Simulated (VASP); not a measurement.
Here is a VASP 6.6.1 calculation.

INCAR

```
PREC = Accurate
ENCUT = 400
EDIFF = 1E-6
ISMEAR = 0
SIGMA = 0.02
LREAL = False
LASPH = True
NELM = 120
ALGO = Normal
ISIF = 2
LWAVE = False
LCHARG = False
LDIPOL = True
IDIPOL = 3
DIPOL = 0.5 0.5 0.500
GGA = PE
NBANDS = 16
GGA_COMPAT = False
NELMDL = -8
```

Contents of KPOINTS:

```
regular mesh
0
Gamma
  9 9 1
```

File POSCAR:

```
InP
1.0
    4.1620000000      0.0000000000      0.0000000000
   -2.0810000000      3.6043977306      0.0000000000
    0.0000000000      0.0000000000     28.0000000000
In P
1 1
Direct
    0.3333333333      0.6666666667      0.5025535714
    0.6666666667      0.3333333333      0.4974464286
```

Potentials or basis: VASP PAW PBE potentials, release 64 (In_d, P).

Run with:

```sh
$ cat potpaw_PBE.64/In_d/POTCAR potpaw_PBE.64/P/POTCAR > POTCAR
$ mpirun -np 1 vasp_std > vasp.out
```

Problem. Estimate the largest force.

Solution. 0.146 eV/Å.

Problem. What does it give for the band gap on the k mesh?

Solution. 0.90 eV (least direct gap 1.36 eV).

Forces on the atoms (eV/Å):
```
In   0.000  0.000  0.146
P    0.000  0.000 -0.146
```

Caveat: spin-orbit coupling is left out, which moves the levels of the heavy elements.

Run time: the PBE single point behind this (2 atoms in its input) needed 3.6 min (wall time) on one MPI rank of Intel Xeon (Emerald Rapids). The host was shared, so the time is rough.
